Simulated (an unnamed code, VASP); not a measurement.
Co: VASP beside the unnamed code

Contents of POSCAR:

```
Co
1.0
    7.0800000000      0.0000000000      0.0000000000
    0.0000000000      7.0800000000      0.0000000000
    0.0000000000      0.0000000000      3.5400000000
Co
16
Direct
    0.9982625000      0.9983090000      0.9781120000
    0.9845662000      0.2568853000      0.4936977000
    0.2515060000      0.0053173000      0.4845372000
    0.2441614000      0.2464577000      0.0055138000
    0.0001967000      0.5057869000      0.9847400000
    0.0022288000      0.7476105000      0.5036521000
    0.2423512000      0.5125136000      0.4980368000
    0.2545057000      0.7490856000      0.9813201000
    0.4956510000      0.0041656000      0.0201228000
    0.4976019000      0.2486932000      0.4754453000
    0.7443665000      0.9974461000      0.4918019000
    0.7339060000      0.2457916000      0.9932277000
    0.5045364000      0.4939289000      0.9945362000
    0.4980636000      0.7561290000      0.5001863000
    0.7506988000      0.5040678000      0.5105004000
    0.7492262000      0.7604413000      0.0017376000
```

File INCAR.step1:

```
  PREC = Accurate
  ENCUT = 600
  ISMEAR = -1
  SIGMA = 0.1
  LREAL = False
  LASPH = True
  NELM = 300
  ISPIN = 2
  MAGMOM = 1.8 -1.8 1.8 -1.8 1.8 -1.8 1.8 -1.8 1.8 -1.8 1.8 -1.8 1.8 -1.8 1.8 -1.8
  LMAXMIX = 4
  NBANDS = 90
  ISYM = 0
  GGA = PE
  ALGO = All
  EDIFF = 1E-5
  LWAVE = True
  LCHARG = False
  GGA_COMPAT = False
  ISEARCH = 1
```

INCAR.step2

```
  PREC = Accurate
  ENCUT = 600
  EDIFF = 1E-6
  ISMEAR = -1
  SIGMA = 0.1
  LREAL = False
  LASPH = True
  NELM = 300
  ALGO = All
  ISIF = 2
  LWAVE = False
  LCHARG = False
  ISPIN = 2
  MAGMOM = 1.8 -1.8 1.8 -1.8 1.8 -1.8 1.8 -1.8 1.8 -1.8 1.8 -1.8 1.8 -1.8 1.8 -1.8
  LORBIT = 11
  LMAXMIX = 4
  METAGGA = R2SCAN
  LMIXTAU = True
  NBANDS = 90
  ISYM = 0
  ISTART = 1
  GGA_COMPAT = False
  ISEARCH = 1
```

Contents of KPOINTS:

```
regular mesh
0
Gamma
  1 1 1
```

Input for the unnamed code:

```yaml
crystal:
  lattice:
    - [7.08, 0, 0]
    - [0, 7.08, 0]
    - [0, 0, 3.54]
  symmetry: { detect: false, time_reversal: true }
  atoms:
    - { symbol: Co, position: [0.9982625, 0.998309, 0.978112], spin: 1.8 }
    - { symbol: Co, position: [0.9845662, 0.2568853, 0.4936977], spin: -1.8 }
    - { symbol: Co, position: [0.251506, 0.0053173, 0.4845372], spin: 1.8 }
    - { symbol: Co, position: [0.2441614, 0.2464577, 0.0055138], spin: -1.8 }
    - { symbol: Co, position: [0.0001967, 0.5057869, 0.98474], spin: 1.8 }
    - { symbol: Co, position: [0.0022288, 0.7476105, 0.5036521], spin: -1.8 }
    - { symbol: Co, position: [0.2423512, 0.5125136, 0.4980368], spin: 1.8 }
    - { symbol: Co, position: [0.2545057, 0.7490856, 0.9813201], spin: -1.8 }
    - { symbol: Co, position: [0.495651, 0.0041656, 0.0201228], spin: 1.8 }
    - { symbol: Co, position: [0.4976019, 0.2486932, 0.4754453], spin: -1.8 }
    - { symbol: Co, position: [0.7443665, 0.9974461, 0.4918019], spin: 1.8 }
    - { symbol: Co, position: [0.733906, 0.2457916, 0.9932277], spin: -1.8 }
    - { symbol: Co, position: [0.5045364, 0.4939289, 0.9945362], spin: 1.8 }
    - { symbol: Co, position: [0.4980636, 0.756129, 0.5001863], spin: -1.8 }
    - { symbol: Co, position: [0.7506988, 0.5040678, 0.5105004], spin: 1.8 }
    - { symbol: Co, position: [0.7492262, 0.7604413, 0.0017376], spin: -1.8 }
hamiltonian:
  xc: r2scan
  pseudopotentials: { kind: nc }
kpoints:
  mp_grid: { grid: [1, 1, 1], shift: [0, 0, 0] }
magnetization:
  spin_polarized: true
scf:
  occupations: { method: fermi_dirac }
  mixing: { algorithm: broyden }
```

Alike in both runs: task single point; functional r2SCAN; k mesh 1 × 1 × 1; collinear spin.

```csv
,VASP,unnamed code
version,VASP 6.6.1,unnamed-code development build ahead of 0.2.0
potentials or method,"VASP PAW PBE potentials, release 64 (Co), cutoff 600 eV","plane waves, scalar-relativistic"
occupations,"fermi-dirac, width 0.1 eV",fermi-dirac
```

The unnamed code gave:

- net moment per atom (μB): 0.00
- size of the moment on the site where the two differ most (μB): 1.17

**Question.** What did VASP give for the same quantities?

**Answer.** net moment per atom (μB): 0.00; size of the moment on the site where the two differ most (μB): 1.71.

VASP's potentials were made for PBE, not for r2SCAN. Site moments also hang on the region over which each program counts them. The unnamed code's warnings: seeded moment not kept, stability check not made.

The k mesh is coarse, so the values compare programs but aren't converged.
